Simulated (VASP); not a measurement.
# Ga2S (P6_3/mmc) in VASP: single point with PBE

Aim: the single point of Ga2S with PBE.

All numbers are computed with VASP 6.6.1; they aren't measurements. Logs are shortened: lines on timing, memory, paths and dates and some standing lists are left out, and cuts for length are marked.

### Step 1. The cell of the first run

The structure is hexagonal, space group P6_3/mmc (No. 194). Conventional cell: a = 4.337 Å, b = 4.337 Å, c = 10.151 Å, α = 90.00°, β = 90.00°, γ = 120.00°. Ga (site symmetry -6m2) has 3 S at 2.50 Å and 2 Ga at 2.54 Å within 3.3 Å. Within 3.3 Å of Ga (site symmetry -3m) lie 2 Ga at 2.54 Å. S (site symmetry -6m2) has 3 Ga at 2.50 Å within 3.3 Å.

The cell was generated, and may not be a known phase.

### Step 2. Single point, PBE

File INCAR:

```
SYSTEM = Ga2S
PREC = Accurate
ENCUT = 500
EDIFF = 1E-6
ISMEAR = 0
SIGMA = 0.15
LREAL = .False.
LASPH = .True.
NELM = 120
ALGO = Normal
ISIF = 2
LWAVE = .False.
LCHARG = .False.
GGA = PE
NBANDS = 41
GGA_COMPAT = .False.
```

File KPOINTS:

```
Automatic mesh
0
Gamma
  3 3 2
  0 0 0
```

File POSCAR:

```
Ga2S
1.0
    4.3366633412      0.0000000000      0.0000000000
   -2.1683316706      3.7556606212      0.0000000000
    0.0000000000      0.0000000000     10.1507607985
Ga S
4 2
Direct
    0.0000000000      0.0000000000      0.2500000000
    0.0000000000      0.0000000000      0.7500000000
    0.0000000000      0.0000000000      0.0000000000
    0.0000000000      0.0000000000      0.5000000000
    0.6666666667      0.3333333333      0.2500000000
    0.3333333333      0.6666666667      0.7500000000
```

Potentials or basis: VASP PAW PBE potentials, release 64 (Ga_d, S).

The run is started by

```
$ cat potpaw_PBE.64/Ga_d/POTCAR potpaw_PBE.64/S/POTCAR > POTCAR
$ mpirun -np 1 vasp_std > vasp.out
```

OUTCAR:

```text
SYSTEM = Ga2S
   PREC = Accurate
   ENCUT = 500
   EDIFF = 1E-6
   ISMEAR = 0
   LREAL = .False.
   LASPH = .True.
   NELM = 120
   ISIF = 2
   GGA = PE

 ion  position               nearest neighbor table
   1  0.000  0.000  0.250-   5 2.50   5 2.50   5 2.50   3 2.54   4 2.54
   2  0.000  0.000  0.750-   6 2.50   6 2.50   6 2.50   3 2.54   4 2.54
   3  0.000  0.000  0.000-   1 2.54   2 2.54
   4  0.000  0.000  0.500-   1 2.54   2 2.54
   5  0.667  0.333  0.250-   1 2.50   1 2.50   1 2.50
   6  0.333  0.667  0.750-   2 2.50   2 2.50   2 2.50

  LATTYP: Found a hexagonal cell.
 ALAT       =     4.3366633412
 C/A-ratio  =     2.3406845309

  Lattice vectors:

 A1 = (   4.3366633412,   0.0000000000,   0.0000000000)
 A2 = (  -2.1683316706,   3.7556606212,   0.0000000000)
 A3 = (   0.0000000000,   0.0000000000,  10.1507607985)

Analysis of symmetry for initial positions (statically):
=====================================================================
 Subroutine PRICEL returns:
 Original cell was already a primitive cell.

 Routine SETGRP: Setting up the symmetry group for a
 hexagonal supercell.

 Subroutine GETGRP returns: Found 24 space group operations
 (whereof 12 operations were pure point group operations)
 out of a pool of 24 trial point group operations.

The static configuration has the point symmetry D_3d.
 The point group associated with its full space group is D_6h.

Analysis of symmetry for dynamics (positions and initial velocities):
=====================================================================
 Subroutine PRICEL returns:
 Original cell was already a primitive cell.

 Routine SETGRP: Setting up the symmetry group for a
 hexagonal supercell.

 Subroutine GETGRP returns: Found 24 space group operations
 (whereof 12 operations were pure point group operations)
 out of a pool of 24 trial point group operations.

The dynamic configuration has the point symmetry D_3d.
 The point group associated with its full space group is D_6h.

 Subroutine INISYM returns: Found 24 space group operations
 (whereof 12 operations are pure point group operations),
 and found     1 'primitive' translations

----------------------------------------------------------------------------------------

                                     Primitive cell

  volume of cell :     165.3258

  direct lattice vectors                    reciprocal lattice vectors
     4.336663341  0.000000000  0.000000000     0.230592029  0.133132370  0.000000000
    -2.168331671  3.755660621  0.000000000     0.000000000  0.266264740  0.000000000
     0.000000000  0.000000000 10.150760799     0.000000000  0.000000000  0.098514783

  length of vectors
     4.336663341  4.336663341 10.150760799     0.266264740  0.266264740  0.098514783

  position of ions in fractional coordinates (direct lattice)
     0.000000000  0.000000000  0.250000000
     0.000000000  0.000000000  0.750000000
     0.000000000  0.000000000  0.000000000
     0.000000000  0.000000000  0.500000000
     0.666666667  0.333333333  0.250000000
     0.333333333  0.666666667  0.750000000

  ion indices of the primitive-cell ions
   primitive index   ion index
                 1           1
                 2           2
                 3           3
                 4           4
                 5           5
                 6           6

----------------------------------------------------------------------------------------

 KPOINTS: Automatic mesh

Automatic generation of k-mesh.
 Grid dimensions read from file:
 generate k-points for:    3    3    2

 Generating k-lattice:

  Cartesian coordinates                     Fractional coordinates (reciprocal lattice)
     0.076864010  0.044377457  0.000000000     0.333333333  0.000000000  0.000000000
     0.000000000  0.088754913  0.000000000     0.000000000  0.333333333  0.000000000
     0.000000000  0.000000000  0.049257392     0.000000000  0.000000000  0.500000000

  Length of vectors
     0.088754913  0.088754913  0.049257392

  Shift w.r.t. Gamma in fractional coordinates (k-lattice)
     0.000000000  0.000000000  0.000000000

 Subroutine IBZKPT returns following result:
 ===========================================

 Found      6 irreducible k-points:

 Following reciprocal coordinates:
            Coordinates               Weight
  0.000000  0.000000  0.000000      1.000000
  0.333333  0.000000  0.000000      6.000000
  0.333333  0.333333  0.000000      2.000000
  0.000000  0.000000  0.500000      1.000000
  0.333333  0.000000  0.500000      6.000000
  0.333333  0.333333  0.500000      2.000000
   k-points           NKPTS =      6   k-points in BZ     NKDIM =      6   number of bands    NBANDS=     41
   number of dos      NEDOS =    301   number of ions     NIONS =      6
   total plane-waves  NPLWV =  81920
   dimension x,y,z NGX =    32 NGY =   32 NGZ =   80
   dimension x,y,z NGXF=    64 NGYF=   64 NGZF=  160
   ions per type =               4   2
   NGX,Y,Z   is equivalent  to a cutoff of  12.27, 12.27, 13.10 a.u.
   NGXF,Y,Z  is equivalent  to a cutoff of  24.53, 24.53, 26.20 a.u.
 SYSTEM =  Ga2S
   PREC   = accura    normal or accurate (medium, high low for compatibility)
   ISTART =      0    job   : 0-new  1-cont  2-samecut
   ICHARG =      2    charge: 1-file 2-atom 10-const
   ISPIN  =      1    spin polarized calculation?
   LNONCOLLINEAR =      F non collinear calculations
   LSORBIT =      F    spin-orbit coupling
   LASPH  =      T    aspherical Exc in radial PAW
   ENCUT  =  500.0 eV  36.75 Ry    6.06 a.u.   7.91  7.91 18.51*2*pi/ulx,y,z
   NELM   =    120;   NELMIN=  2; NELMDL= -5     # of ELM steps
   EDIFF  = 0.1E-05   stopping-criterion for ELM
   LREAL  =      F    real-space projection
   EDIFFG = 0.1E-04   stopping-criterion for IOM
   NSW    =      0    number of steps for IOM
   IBRION =     -1    ionic relax: 0-MD 1-quasi-New 2-CG
   NFREE  =      0    steps in history (QN), initial steepest desc. (CG)
   ISIF   =      2    stress and relaxation
   ISYM   =      2    0-nonsym 1-usesym 2-fastsym
   POTIM  = 0.5000    time-step for ionic-motion
   TEBEG  =    0.0;   TEEND  =   0.0 temperature during run
   PSTRESS=    0.0 pullay stress
   NELECT =      64.0000    total number of electrons
   NUPDOWN=      -1.0000    fix difference up-down
   EMIN   =  10.00;   EMAX   =-10.00  energy-range for DOS
   EFERMI =   0.00;   METHOD = LEGACY
   ISMEAR =     0;   SIGMA  =   0.15  broadening in eV -4-tet -1-fermi 0-gaus
   EFERMI_NEDOS =   21; number of points for ismear=-14 and -15
   IALGO  =     38    algorithm
   IMIX   =      4    mixing-type and parameters
     AMIX     =   0.40;   BMIX     =  1.00
     AMIX_MAG =   1.60;   BMIX_MAG =  1.00
  volume/ion in A,a.u.               =      27.55       185.95
  Fermi-wavevector in a.u.,A,eV,Ry     =   1.193130  2.254690 19.368714  1.423560
  Thomas-Fermi vector in A             =   2.329152
   LORBIT       =      0    0 simple, 1 ext, 2 COOP (PROOUT), +10 PAW based schemes
   GGA     = PE    functional components
   LHFCALC =     F    Hartree Fock is set to
   AEXX    =    0.0000 exact exchange contribution
   IVDW    =     0    specifies the selected vdW correction
   LEPSILON=     F    determine dielectric tensor
   LRPA    =     F    only Hartree local field effects (RPA)
 non-spin polarized calculation
 Gauss-broadening in eV      SIGMA  =   0.15
  energy-cutoff  :      500.00
  volume of cell :      165.33
 maximum number of plane-waves:      4212
 NGX is ok and might be reduce to    32

 number of electron      63.9999993 magnetization

 Free energy of the ion-electron system (eV)
  ---------------------------------------------------
  ext. energy  EPLUGINS =         0.00000000
  ---------------------------------------------------
  free energy    TOTEN  =       -19.47980772 eV

  energy without entropy =      -19.42778552  energy(sigma->0) =      -19.45379662

 E-fermi :   2.9281     XC(G=0):  -8.5317

 val. band max:        2.8632097131   @ k =   0.3333   0.3333   0.5000
 cond. band min:       2.9429197203   @ k =   0.3333   0.0000   0.0000
 fundamental gap:      0.0797100072
 Fermi energy:         2.9281066092

 k-point     1 :       0.0000    0.0000    0.0000
  band No.  band energies     occupation
      1     -12.7258      2.00000
      2     -12.6814      2.00000
      3     -12.6814      2.00000
      4     -12.6804      2.00000
      5     -12.6804      2.00000
      6     -12.5806      2.00000
[... 33 lines left out ...]
     40       7.6121      0.00000
     41       7.7732      0.00000

 k-point     2 :       0.3333    0.0000    0.0000
  band No.  band energies     occupation
      1     -12.7239      2.00000
      2     -12.6828      2.00000
      3     -12.6809      2.00000
      4     -12.6757      2.00000
      5     -12.6749      2.00000
      6     -12.5852      2.00000
[... 33 lines left out ...]
     40       8.1618      0.00000
     41       8.5330      0.00000

 k-point     3 :       0.3333    0.3333    0.0000
  band No.  band energies     occupation
      1     -12.7229      2.00000
      2     -12.6782      2.00000
      3     -12.6782      2.00000
      4     -12.6766      2.00000
      5     -12.6766      2.00000
      6     -12.5848      2.00000
[... 33 lines left out ...]
     40       8.6485      0.00000
     41       8.6586      0.00000

 k-point     4 :       0.0000    0.0000    0.5000
  band No.  band energies     occupation
      1     -12.6809      2.00000
      2     -12.6809      2.00000
      3     -12.6809      2.00000
      4     -12.6809      2.00000
      5     -12.6516      2.00000
      6     -12.6516      2.00000
[... 33 lines left out ...]
     40       7.1758      0.00000
     41       7.1758      0.00000

 k-point     5 :       0.3333    0.0000    0.5000
  band No.  band energies     occupation
      1     -12.6820      2.00000
      2     -12.6820      2.00000
      3     -12.6753      2.00000
      4     -12.6753      2.00000
      5     -12.6489      2.00000
      6     -12.6489      2.00000
[... 33 lines left out ...]
     40       6.8477      0.00000
     41       8.4345      0.00000

 k-point     6 :       0.3333    0.3333    0.5000
  band No.  band energies     occupation
      1     -12.6778      2.00000
      2     -12.6778      2.00000
      3     -12.6770      2.00000
      4     -12.6770      2.00000
      5     -12.6477      2.00000
      6     -12.6477      2.00000
[... 33 lines left out ...]
     40       7.1302      0.00000
     41       8.5119      0.00000

------------------------ aborting loop because EDIFF is reached ----------------------------------------

  FORCE on cell =-STRESS in cart. coord.  units (eV):
  Direction    XX          YY          ZZ          XY          YZ          ZX
  --------------------------------------------------------------------------------------
  -------------------------------------------------------------------------------------
  Total       -0.2018680     -0.2018680      0.0489405      0.0000000      0.0000000     -0.0000000
  in kB       -1.9563085     -1.9563085      0.4742836      0.0000000      0.0000000     -0.0000000
  external PRESSURE =      -1.1461112 kB  Pullay stress =       0.0000000 kB

 VOLUME and BASIS-vectors are now :
 -----------------------------------------------------------------------------
  energy-cutoff  :      500.00
  volume of cell :      165.33
      direct lattice vectors                 reciprocal lattice vectors
     4.336663341  0.000000000  0.000000000     0.230592029  0.133132370  0.000000000
    -2.168331671  3.755660621  0.000000000     0.000000000  0.266264740  0.000000000
     0.000000000  0.000000000 10.150760799     0.000000000  0.000000000  0.098514783

 POSITION                                       TOTAL-FORCE (eV/Angst)
 -----------------------------------------------------------------------------------
      0.00000      0.00000      2.53769        -0.000000      0.000000      0.000000
      0.00000      0.00000      7.61307        -0.000000     -0.000000      0.000000
      0.00000      0.00000      0.00000        -0.000000      0.000000      0.000000
      0.00000      0.00000      5.07538        -0.000000      0.000000      0.000000
      2.16833      1.25189      2.53769         0.000000      0.000000      0.000000
     -0.00000      2.50377      7.61307        -0.000000     -0.000000      0.000000
 -----------------------------------------------------------------------------------
    total drift:                               -0.000000      0.000000     -0.000000

  FREE ENERGIE OF THE ION-ELECTRON SYSTEM (eV)
  ---------------------------------------------------
  free  energy   TOTEN  =       -19.4798077166 eV

  energy  without entropy=      -19.4277855185  energy(sigma->0) =      -19.45379662
```

Run time: 47 s. Hardware: 1 thread of Intel Xeon 8481C, shared host; peak memory 0.27 GiB.

What came out:

```yaml
Free_energy: -19.4798 eV
Pressure: -0.1 GPa
Band_gap_on_the_k_mesh: zero (bands 32 and 33 overlap by 0.45 eV)
```

Caveat: the k points lie up to 0.56 Å⁻¹ apart.

The gap in the log of VASP goes by the Fermi energy; the results here count the filled bands.